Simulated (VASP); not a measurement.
Input of a VASP 6.6.1 run:

Contents of POSCAR:

```
ZnS
1.0
    3.8165042854      0.0000000000      0.0000000000
   -1.9082521427      3.3051896648      0.0000000000
    0.0000000000      0.0000000000      6.1835278102
Zn S
2 2
Direct
    0.3333333333      0.6666666667     -0.0007510503
    0.6666666667      0.3333333333      0.4992489497
    0.3333333333      0.6666666667      0.3757510503
    0.6666666667      0.3333333333      0.8757510503
```

Contents of INCAR.step1:

```
SYSTEM = ZnS
PREC = Accurate
ENCUT = 550
ISMEAR = 0
SIGMA = 0.01
LREAL = .False.
LASPH = .True.
NELM = 120
NBANDS = 26
GGA = PE
ALGO = Normal
EDIFF = 1E-5
LWAVE = .True.
LCHARG = .False.
GGA_COMPAT = .False.
```

INCAR.step2

```
SYSTEM = ZnS
PREC = Accurate
ENCUT = 550
EDIFF = 1E-6
ISMEAR = 0
SIGMA = 0.01
LREAL = .False.
LASPH = .True.
NELM = 120
ALGO = Normal
ISIF = 2
LWAVE = .False.
LCHARG = .True.
METAGGA = R2SCAN
LMIXTAU = .True.
LELF = .True.
LVHAR = .True.
NBANDS = 26
ISTART = 1
GGA_COMPAT = .False.
```

Contents of KPOINTS:

```
regular mesh
0
Gamma
  6 6 4
  0 0 0
```

Potentials or basis: VASP PAW PBE potentials, release 64 (Zn, S).

Run with:

```bash
$ cat potpaw_PBE.64/Zn/POTCAR potpaw_PBE.64/S/POTCAR > POTCAR
$ cp INCAR.step1 INCAR
$ mpirun -np 1 vasp_std > vasp.out
$ cp INCAR.step2 INCAR
$ mpirun -np 1 vasp_std > vasp.out
```

**Question.** Estimate the band gap on the k mesh.

**Answer.** 2.84 eV.

**Question.** Estimate the pressure.

**Answer.** 0.5 GPa.

Stress tensor (GPa, compression positive):
```
0.03 0.00 0.00
0.00 0.03 0.00
0.00 0.00 1.38
```

Caveat: the PAW data sets were made with another functional, which shifts forces and pressure a little.

Time and hardware: the r2SCAN single point behind this (4 atoms in its input) took 4.5 min (wall time) on one MPI rank of Intel Xeon (Emerald Rapids). The host was shared with other jobs.
